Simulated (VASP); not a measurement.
# Ba16C (a cell with a defect) in VASP: single point with PBE

Aim: the single point of Ba16C (a cell with a defect) with PBE.

All numbers are computed with VASP 6.6.1; they aren't measurements. Logs are shortened: lines on timing, memory, paths and dates and some standing lists are left out, and cuts for length are marked.

## 1. The cell of the first run

The cell holds a defect, 17 atoms: a = 10.040 Å, b = 10.040 Å, c = 10.040 Å, α = 90.00°, β = 90.00°, γ = 90.00°.

## 2. Single point, PBE

INCAR reads:

```
SYSTEM = Ba16C
ALGO     = Normal         ! electronic algorithm
EDIFF    = 1E-7           ! SCF threshold, eV
ENCUT    = 520            ! plane-wave cutoff, eV
GGA      = PE             ! functional
ISIF     = 2              ! what is computed and relaxed
ISMEAR   = 0              ! smearing method
LASPH    = .True.         ! aspherical terms in the spheres
LCHARG   = .False.        ! write CHGCAR
LREAL    = Auto         
LWAVE    = .False.        ! write WAVECAR
NBANDS   = 96             ! bands
NELM     = 60             ! most SCF steps
PREC     = Accurate       ! precision mode
SIGMA    = 0.05           ! smearing width, eV
```

KPOINTS reads:

```
k-points
0
Gamma
  2 2 2
  0 0 0
```

POSCAR reads:

```
Ba16C
1.0
   10.0400000000      0.0000000000      0.0000000000
    0.0000000000     10.0400000000      0.0000000000
    0.0000000000      0.0000000000     10.0400000000
Ba C
16 1
Direct
    0.0015925299     -0.0001076693     -0.0065844622
    0.5010267928     -0.0001087649     -0.0058633466
    0.0191162351      0.4998921315      0.0235503984
   -0.0084404382     -0.0001064741      0.5129112550
    0.2508026892      0.2505585657      0.2590762948
    0.4803397410      0.4998930279      0.0283907371
    0.5114245020     -0.0001074701      0.5125744024
    0.7519776892      0.2400444223      0.2420798805
    0.0316557769      0.4998921315      0.4667400398
    0.2508014940      0.7492250000      0.2590775896
    0.2517515936      0.2531785857      0.7508248008
    0.4762636454      0.4998929283      0.4696338645
    0.7519786853      0.7597402390      0.2420808765
    0.7509494024      0.2640786853      0.7552377490
    0.2517505976      0.7466059761      0.7508234064
    0.7509500996      0.7357064741      0.7552371514
    0.2556757968      0.4998919323      0.3265031873
```

Potentials or basis: VASP PAW PBE potentials, release 64 (Ba_sv, C).

The run is started by

```bash
$ cat potpaw_PBE.64/Ba_sv/POTCAR potpaw_PBE.64/C/POTCAR > POTCAR
$ mpirun -np 1 vasp_std > vasp.out
```

OUTCAR:

```text
SYSTEM = Ba16C
   EDIFF = 1E-7
   ENCUT = 520
   GGA = PE
   ISIF = 2
   ISMEAR = 0
   LASPH = .True.
   LREAL = Auto
   NELM = 60
   PREC = Accurate

 ion  position               nearest neighbor table
   1  0.002  1.000  0.993-  13 4.28   8 4.28  11 4.33  15 4.33  16 4.37  14 4.37   5 4.44  10 4.44

   2  0.501  1.000  0.994-  13 4.28   8 4.28  11 4.32  15 4.32  16 4.37  14 4.37   5 4.44  10 4.44

   3  0.019  0.500  0.024-  10 4.16   5 4.16   8 4.34  13 4.34  11 4.37  15 4.37   9 4.45  14 4.48
                            16 4.48   6 4.63
   4  0.992  1.000  0.513-  14 4.33  16 4.33   8 4.36  13 4.36  11 4.36  15 4.36   5 4.43  10 4.43
[... 19 lines left out ...]
  14  0.751  0.264  0.755-   7 4.33   4 4.33   2 4.37   1 4.37   3 4.48   6 4.53  12 4.63   9 4.68
                            16 4.74
  15  0.252  0.747  0.751-   2 4.32   1 4.33   7 4.36   4 4.36   3 4.37   9 4.38   6 4.38  12 4.38

  16  0.751  0.736  0.755-   7 4.33   4 4.33   2 4.37   1 4.37   3 4.48   6 4.53  12 4.63   9 4.68
                            14 4.74
  17  0.256  0.500  0.327-  10 2.59   5 2.59  12 2.64   9 2.65

  LATTYP: Found a simple cubic cell.
 ALAT       =    10.0400000000

  Lattice vectors:

 A1 = (  10.0400000000,   0.0000000000,   0.0000000000)
 A2 = (   0.0000000000,  10.0400000000,   0.0000000000)
 A3 = (   0.0000000000,   0.0000000000,  10.0400000000)

Analysis of symmetry for initial positions (statically):
=====================================================================
 Subroutine PRICEL returns:
 Original cell was already a primitive cell.

 Routine SETGRP: Setting up the symmetry group for a
 simple cubic supercell.

 Subroutine GETGRP returns: Found  2 space group operations
 (whereof  1 operations were pure point group operations)
 out of a pool of 48 trial point group operations.

The static configuration has the point symmetry C_1 .
 The point group associated with its full space group is C_1h.

Analysis of symmetry for dynamics (positions and initial velocities):
=====================================================================
 Subroutine PRICEL returns:
 Original cell was already a primitive cell.

 Routine SETGRP: Setting up the symmetry group for a
 simple cubic supercell.

 Subroutine GETGRP returns: Found  2 space group operations
 (whereof  1 operations were pure point group operations)
 out of a pool of 48 trial point group operations.

The dynamic configuration has the point symmetry C_1 .
 The point group associated with its full space group is C_1h.

 Subroutine INISYM returns: Found  2 space group operations
 (whereof  1 operations are pure point group operations),
[... 116 lines left out ...]
   ISYM   =      2    0-nonsym 1-usesym 2-fastsym
   POTIM  = 0.5000    time-step for ionic-motion
   TEBEG  =    0.0;   TEEND  =   0.0 temperature during run
   PSTRESS=    0.0 pullay stress
   NELECT =     164.0000    total number of electrons
   NUPDOWN=      -1.0000    fix difference up-down
   EMIN   =  10.00;   EMAX   =-10.00  energy-range for DOS
   EFERMI =   0.00;   METHOD = LEGACY
   ISMEAR =     0;   SIGMA  =   0.05  broadening in eV -4-tet -1-fermi 0-gaus
   EFERMI_NEDOS =   21; number of points for ismear=-14 and -15
   IALGO  =     38    algorithm
   IMIX   =      4    mixing-type and parameters
     AMIX     =   0.40;   BMIX     =  1.00
     AMIX_MAG =   1.60;   BMIX_MAG =  1.00
  volume/ion in A,a.u.               =      59.53       401.74
  Fermi-wavevector in a.u.,A,eV,Ry     =   0.892529  1.686635 10.838513  0.796608
  Thomas-Fermi vector in A             =   2.014490
   LORBIT       =      0    0 simple, 1 ext, 2 COOP (PROOUT), +10 PAW based schemes
   GGA     = PE    functional components
   LHFCALC =     F    Hartree Fock is set to
   AEXX    =    0.0000 exact exchange contribution
   IVDW    =     0    specifies the selected vdW correction
   LEPSILON=     F    determine dielectric tensor
   LRPA    =     F    only Hartree local field effects (RPA)
 non-spin polarized calculation
 Gauss-broadening in eV      SIGMA  =   0.05
  energy-cutoff  :      520.00
  volume of cell :     1012.05
 maximum number of plane-waves:     27278
 NGX is ok and might be reduce to    80

 number of electron     163.9999995 magnetization

 Free energy of the ion-electron system (eV)
  ---------------------------------------------------
  ext. energy  EPLUGINS =         0.00000000
  ---------------------------------------------------
  free energy    TOTEN  =       -37.67027588 eV

  energy without entropy =      -37.64963406  energy(sigma->0) =      -37.65995497

 E-fermi :   1.6571     XC(G=0):  -7.4191

 val. band max:        1.6405419529   @ k =   0.0000   0.5000   0.5000
 cond. band min:       1.6623128996   @ k =   0.5000   0.0000   0.5000
 fundamental gap:      0.0217709467
 Fermi energy:         1.6571035222

 k-point     1 :       0.0000    0.0000    0.0000
  band No.  band energies     occupation
      1     -27.3600      2.00000
      2     -27.3541      2.00000
      3     -27.2919      2.00000
      4     -27.2794      2.00000
      5     -27.2742      2.00000
      6     -27.2675      2.00000
[... 765 lines left out ...]
     93       2.1589      0.00000
     94       2.2203      0.00000
 [bands above 94 left out]

------------------------ aborting loop because EDIFF is reached ----------------------------------------

  FORCE on cell =-STRESS in cart. coord.  units (eV):
  Direction    XX          YY          ZZ          XY          YZ          ZX
  --------------------------------------------------------------------------------------
  -------------------------------------------------------------------------------------
  Total        1.4478403      2.7429489      0.3047618      0.0000000      0.0000000      0.0755733
  in kB        2.2920817      4.3423733      0.4824697      0.0000000      0.0000000      0.1196404
  external PRESSURE =       2.3723082 kB  Pullay stress =       0.0000000 kB

 VOLUME and BASIS-vectors are now :
 -----------------------------------------------------------------------------
  energy-cutoff  :      520.00
  volume of cell :     1012.05
      direct lattice vectors                 reciprocal lattice vectors
    10.040000000  0.000000000  0.000000000     0.099601594  0.000000000  0.000000000
     0.000000000 10.040000000  0.000000000     0.000000000  0.099601594  0.000000000
     0.000000000  0.000000000 10.040000000     0.000000000  0.000000000  0.099601594

 POSITION                                       TOTAL-FORCE (eV/Angst)
 -----------------------------------------------------------------------------------
      0.01599     10.03892      9.97389         0.010843      0.000000      0.003651
      5.03031     10.03891      9.98113        -0.007181      0.000000      0.003946
      0.19193      5.01892      0.23645        -0.014472      0.000000     -0.024545
      9.95526     10.03893      5.14963         0.002155      0.000000     -0.000855
      2.51806      2.51561      2.60113         0.015647     -0.205631     -0.062524
      4.82261      5.01893      0.28504         0.025352      0.000000     -0.028937
[... 9 lines left out ...]
      7.53954      7.38649      7.58258         0.002455     -0.003136     -0.003721
      2.56698      5.01892      3.27809        -0.012276      0.000000     -0.018843
 -----------------------------------------------------------------------------------
    total drift:                               -0.004953     -0.044019      0.006164

  FREE ENERGIE OF THE ION-ELECTRON SYSTEM (eV)
  ---------------------------------------------------
  free  energy   TOTEN  =       -37.6702758774 eV

  energy  without entropy=      -37.6496340627  energy(sigma->0) =      -37.65995497
```

OSZICAR:

```text
N       E                     dE             d eps       ncg     rms          rms(c)
DAV:   1     0.145020104469E+04    0.14502E+04   -0.66221E+04  1536   0.141E+03
DAV:   2     0.868229777500E+02   -0.13634E+04   -0.13456E+04  2096   0.286E+02
DAV:   3    -0.405951702442E+02   -0.12742E+03   -0.12503E+03  1992   0.912E+01
[... 10 lines left out ...]
DAV:  14    -0.376702625521E+02    0.81652E-04   -0.13502E-03  1912   0.575E-02    0.145E-02
DAV:  15    -0.376702795462E+02   -0.16994E-04   -0.21621E-04  2024   0.211E-02    0.151E-02
DAV:  16    -0.376702756893E+02    0.38569E-05   -0.47647E-05  2024   0.851E-03    0.329E-03
DAV:  17    -0.376702760477E+02   -0.35844E-06   -0.39727E-06  1672   0.308E-03    0.143E-03
DAV:  18    -0.376702759196E+02    0.12808E-06   -0.56175E-07  1392   0.140E-03    0.748E-04
DAV:  19    -0.376702758774E+02    0.42251E-07   -0.97108E-08  1248   0.565E-04
   1 F= -.37670276E+02 E0= -.37659955E+02  d E =-.206418E-01
```

stdout:

```text
POSCAR found type information on POSCAR BaC
 POSCAR found :  2 types and      17 ions
 scaLAPACK will be used
 LDA part: xc-table for (Slater+PW92), standard interpolation
 POSCAR, INCAR and KPOINTS ok, starting setup
 FFT: planning ... GRIDC
 FFT: planning ... GRID_SOFT
 FFT: planning ... GRID
 WAVECAR not read
 entering main loop
```

It took 51 min on 1 thread of Oxide Virtual Turin-like, shared host; peak memory 1.2 GiB.

Results:

- Free energy: -37.6703 eV
- Pressure: 0.2 GPa
- Largest force: 0.215 eV/Å
- Band gap on the k mesh: zero (bands 82 and 83 overlap by 0.39 eV)

Forces in eV/Å, atoms in the order of the input:
```
Ba   0.011  0.000  0.004
Ba  -0.007  0.000  0.004
Ba  -0.014  0.000 -0.025
Ba   0.002  0.000 -0.001
Ba   0.016 -0.206 -0.063
Ba   0.025  0.000 -0.029
Ba  -0.006  0.000 -0.003
Ba  -0.001  0.004  0.003
Ba  -0.174  0.000  0.122
Ba   0.016  0.206 -0.063
Ba  -0.003  0.004 -0.008
Ba   0.148  0.000  0.089
Ba  -0.001 -0.004  0.003
Ba   0.002  0.003 -0.004
Ba  -0.003 -0.004 -0.008
Ba   0.002 -0.003 -0.004
C   -0.012  0.000 -0.019
```

Caveat: spin-orbit coupling is left out, which moves the levels of the heavy elements.

The gap in the log of VASP goes by the Fermi energy; the results here count the filled bands.